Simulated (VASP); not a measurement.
# SnTeS in VASP: single point with HSE06

Aim: the single point of SnTeS with HSE06.

Program: VASP 6.6.1. These are calculated values, not measurements. Logs are shortened: lines on timing, memory, paths and dates and some standing lists are left out, and cuts for length are marked.

**1. The cell of the first run**

The cell holds a slab with vacuum, 3 atoms: a = 3.702 Å, b = 3.702 Å, c = 30.149 Å, α = 90.00°, β = 90.00°, γ = 120.00°.

**2. Single point, HSE06 (strain -5.0%)**

The input, POSCAR:

```
SnTeS
1.0
    3.7021697415      0.0000000000      0.0000000000
   -1.8510848708      3.2061730453      0.0000000000
    0.0000000000      0.0000000000     30.1487448496
Sn S Te
1 1 1
Direct
    0.0000000000      0.0000000000      0.3037908370
    0.3333333333      0.6666666667      0.3519619146
    0.6666666667      0.3333333333      0.2398069187
```

The input, INCAR.step1:

```
SYSTEM = SnTeS
PREC = Accurate
ENCUT = 400
EDIFF = 1E-5
ISMEAR = -1
SIGMA = 0.02
LREAL = .FALSE.
LASPH = .TRUE.
NELM = 120
ALGO = Normal
ISIF = 2
LWAVE = .TRUE.
LDIPOL = .TRUE.
IDIPOL = 3
DIPOL = 0.5 0.5 0.299
GGA = PE
NBANDS = 20
GGA_COMPAT = .FALSE.
NELMDL = -8
```

The input, INCAR.step2:

```
SYSTEM = SnTeS
PREC = Accurate
ENCUT = 400
EDIFF = 1E-6
ISMEAR = -1
SIGMA = 0.02
LREAL = .FALSE.
LASPH = .TRUE.
NELM = 120
ALGO = Normal
ISIF = 2
LWAVE = .FALSE.
LCHARG = .TRUE.
LDIPOL = .TRUE.
IDIPOL = 3
DIPOL = 0.5 0.5 0.299
GGA = PE
LHFCALC = .TRUE.
HFSCREEN = 0.2079
PRECFOCK = Normal
LELF = .TRUE.
LVHAR = .TRUE.
LVACPOTAV = .TRUE.
ISTART = 1
NBANDS = 20
GGA_COMPAT = .FALSE.
```

The input, KPOINTS:

```
Automatic mesh
0
G
  6 6 1
  0 0 0
```

Potentials or basis: VASP PAW PBE potentials, release 64 (Sn_d, S, Te).

Started as:

```console
> cat potpaw_PBE.64/Sn_d/POTCAR potpaw_PBE.64/S/POTCAR potpaw_PBE.64/Te/POTCAR > POTCAR
> cp INCAR.step1 INCAR
> mpirun -np 1 vasp_std > vasp.out
> cp INCAR.step2 INCAR
> mpirun -np 1 vasp_std > vasp.out
```

OUTCAR:

```text
SYSTEM = SnTeS
   PREC = Accurate
   ENCUT = 400
   EDIFF = 1E-6
   ISMEAR = -1
   LREAL = .FALSE.
   LASPH = .TRUE.
   NELM = 120
   ISIF = 2
   GGA = PE
   LHFCALC = .TRUE.
   HFSCREEN = 0.2079
   PRECFOCK = Normal
   ISTART = 1

 ion  position               nearest neighbor table
   1  0.000  0.000  0.304-   2 2.58   2 2.58   2 2.58   3 2.88   3 2.88   3 2.88
   2  0.333  0.667  0.352-   1 2.58   1 2.58   1 2.58
   3  0.667  0.333  0.240-   1 2.88   1 2.88   1 2.88

  LATTYP: Found a hexagonal cell.
 ALAT       =     3.7021697415
 C/A-ratio  =     8.1435339152

  Lattice vectors:

 A1 = (   3.7021697415,   0.0000000000,   0.0000000000)
 A2 = (  -1.8510848708,   3.2061730453,   0.0000000000)
 A3 = (   0.0000000000,   0.0000000000,  30.1487448496)

Analysis of symmetry for initial positions (statically):
=====================================================================
 Subroutine PRICEL returns:
 Original cell was already a primitive cell.

 Routine SETGRP: Setting up the symmetry group for a
 hexagonal supercell.

 Subroutine GETGRP returns: Found  6 space group operations
 (whereof  6 operations were pure point group operations)
 out of a pool of 24 trial point group operations.

The static configuration has the point symmetry C_3v.

Analysis of symmetry for dynamics (positions and initial velocities):
=====================================================================
 Subroutine PRICEL returns:
 Original cell was already a primitive cell.

 Routine SETGRP: Setting up the symmetry group for a
 hexagonal supercell.

 Subroutine GETGRP returns: Found  6 space group operations
 (whereof  6 operations were pure point group operations)
 out of a pool of 24 trial point group operations.

The dynamic configuration has the point symmetry C_3v.

 Subroutine INISYM returns: Found  6 space group operations
 (whereof  6 operations are pure point group operations),
 and found     1 'primitive' translations

----------------------------------------------------------------------------------------

                                     Primitive cell

  volume of cell :     357.8595

  direct lattice vectors                    reciprocal lattice vectors
     3.702169742  0.000000000  0.000000000     0.270111872  0.155949162  0.000000000
    -1.851084871  3.206173045  0.000000000     0.000000000  0.311898324  0.000000000
     0.000000000  0.000000000 30.148744850     0.000000000  0.000000000  0.033168877

  length of vectors
[... 75 lines left out ...]
   TEBEG  =    0.0;   TEEND  =   0.0 temperature during run
   PSTRESS=    0.0 pullay stress
   NELECT =      26.0000    total number of electrons
   NUPDOWN=      -1.0000    fix difference up-down
   EMIN   =  10.00;   EMAX   =-10.00  energy-range for DOS
   EFERMI =   0.00;   METHOD = LEGACY
   ISMEAR =    -1;   SIGMA  =   0.02  broadening in eV -4-tet -1-fermi 0-gaus
   EFERMI_NEDOS =   21; number of points for ismear=-14 and -15
   IALGO  =     38    algorithm
   IMIX   =      1    mixing-type and parameters
     AMIX     =   0.40;   BMIX     =  1.00
     AMIX_MAG =   1.60;   BMIX_MAG =  1.00
  volume/ion in A,a.u.               =     119.29       804.98
  Fermi-wavevector in a.u.,A,eV,Ry     =   0.683117  1.290904  6.349143  0.466649
  Thomas-Fermi vector in A             =   1.762388
   LORBIT       =      0    0 simple, 1 ext, 2 COOP (PROOUT), +10 PAW based schemes
   GGA     = PE    functional components
   LHFCALC =     T    Hartree Fock is set to
   PRECFOCK=normal    Normal, Fast or Accurate (Low or Medium for compatibility)
   ENCUT4O =  -1.0   cutoff for four orbital integrals eV
   NKREDX  =     1    reduce k-point grid by
   NKREDY  =     1    reduce k-point grid by
   NKREDZ  =     1    reduce k-point grid by
   AEXX    =    0.2500 exact exchange contribution
   HFSCREEN=    0.2079 screening length (either q_TF or 0.3 A-1)
   HFSCREENC=   0.2079 screening length for correlation (either q_TF or 0.3 A-1)
   ENCUTFOCK=  -1.0 apply spherical cutoff to Coloumb kernel
   IVDW    =     0    specifies the selected vdW correction
   LEPSILON=     F    determine dielectric tensor
   LRPA    =     F    only Hartree local field effects (RPA)
 non-spin polarized calculation
  energy-cutoff  :      400.00
  volume of cell :      357.86
 maximum number of plane-waves:      6588
  NGX = 20; NGY = 20; NGZ =160

 number of electron      26.0000025 magnetization

 dipolmoment           0.000000      0.000000      0.046538 electrons x Angstroem

 Free energy of the ion-electron system (eV)
  ---------------------------------------------------
  ext. energy  EPLUGINS =         0.00000000
  ---------------------------------------------------
  free energy    TOTEN  =       -14.05154217 eV

  energy without entropy =      -14.04853810  energy(sigma->0) =      -14.05004013

 E-fermi :  -2.4531     XC(G=0):  -2.0228

 val. band max:       -2.4853237624   @ k =   0.1667  -0.0000   0.0000
 cond. band min:      -1.9852248494   @ k =   0.0000   0.0000   0.0000
 fundamental gap:      0.5000989130
 Fermi energy:        -2.4531343639

 k-point     1 :       0.0000    0.0000    0.0000
  band No.  band energies     occupation
      1     -26.9391      2.00000
      2     -26.9391      2.00000
      3     -26.8715      2.00000
      4     -26.8614      2.00000
      5     -26.8614      2.00000
      6     -18.6777      2.00000
[... 150 lines left out ...]
     19       5.6403      0.00000
     20       5.9284      0.00000

------------------------ aborting loop because EDIFF is reached ----------------------------------------

  FORCE on cell =-STRESS in cart. coord.  units (eV):
  Direction    XX          YY          ZZ          XY          YZ          ZX
  --------------------------------------------------------------------------------------
  -------------------------------------------------------------------------------------
  Total        2.5386298      2.5386298     -0.5949478     -0.0000000      0.0000000     -0.0000000
  in kB       11.3657324     11.3657324     -2.6636483     -0.0000000      0.0000000     -0.0000000
  external PRESSURE =       6.6892722 kB  Pullay stress =       0.0000000 kB

 VOLUME and BASIS-vectors are now :
 -----------------------------------------------------------------------------
  energy-cutoff  :      400.00
  volume of cell :      357.86
      direct lattice vectors                 reciprocal lattice vectors
     3.702169742  0.000000000  0.000000000     0.270111872  0.155949162  0.000000000
    -1.851084871  3.206173045  0.000000000     0.000000000  0.311898324  0.000000000
     0.000000000  0.000000000 30.148744850     0.000000000  0.000000000  0.033168877

 POSITION                                       TOTAL-FORCE (eV/Angst)
 -----------------------------------------------------------------------------------
      0.00000      0.00000      9.15891         0.000000     -0.000000      0.010308
     -0.00000      2.13745     10.61121        -0.000000      0.000000     -0.172298
      1.85108      1.06872      7.22988         0.000000      0.000000      0.161990
 -----------------------------------------------------------------------------------
    total drift:                               -0.000000     -0.000000     -0.000103

  FREE ENERGIE OF THE ION-ELECTRON SYSTEM (eV)
  ---------------------------------------------------
  free  energy   TOTEN  =       -14.0515421664 eV

  energy  without entropy=      -14.0485380984  energy(sigma->0) =      -14.05004013

 vacuum level on the upper side and lower side of the slab         2.861         2.151
```

OSZICAR.step1:

```text
N       E                     dE             d eps       ncg     rms          rms(c)
DAV:   1     0.162046802700E+03    0.16205E+03   -0.92425E+03   336   0.799E+02
DAV:   2     0.659175560037E+01   -0.15546E+03   -0.15202E+03   364   0.203E+02
DAV:   3    -0.111655188146E+02   -0.17757E+02   -0.17611E+02   368   0.800E+01
[... 16 lines left out ...]
DAV:  20    -0.113660502916E+02   -0.45668E-04   -0.72312E-06   276   0.984E-03    0.565E-03
DAV:  21    -0.113660775755E+02   -0.27284E-04   -0.19670E-06   284   0.753E-03    0.297E-03
DAV:  22    -0.113660984741E+02   -0.20899E-04   -0.18124E-06   288   0.583E-03    0.231E-03
DAV:  23    -0.113661102520E+02   -0.11778E-04   -0.36608E-07   284   0.350E-03    0.215E-03
DAV:  24    -0.113661126101E+02   -0.23581E-05   -0.67368E-08   264   0.144E-03
   1 F= -.11366113E+02 E0= -.11364487E+02  d E =-.325082E-02
```

It took 70 min on 1 thread of Intel Xeon 8259CL, shared host; peak memory 0.51 GiB.

What came out:

| Item | Value |
| --- | --- |
| Free energy | -14.0515 eV |
| Largest force | 0.172 eV/Å |
| Band gap on the k mesh | zero (bands 13 and 14 overlap by 0.70 eV) |

Forces on the atoms (eV/Å):
```
Sn   0.000  0.000  0.010
S    0.000  0.000 -0.172
Te   0.000  0.000  0.162
```

Levels at points of the mesh, in eV from the Fermi level:
```csv
k point,band 11,band 12,band 13,band 14,band 15,band 16
"(0.00, 0.00, 0.00)",-2.48,0.47,0.47,1.18,3.62,4.47
"(0.50, 0.00, 0.00)",-3.90,-2.40,-1.04,-0.23,3.60,4.06
```

Caveat: the cell differs from its parent crystal (strain -5.0%); the PAW data sets were made with another functional, which shifts forces and pressure a little; spin-orbit coupling is left out, which moves the levels of the heavy elements.

The gap in the log of VASP goes by the Fermi energy; the results here count the filled bands.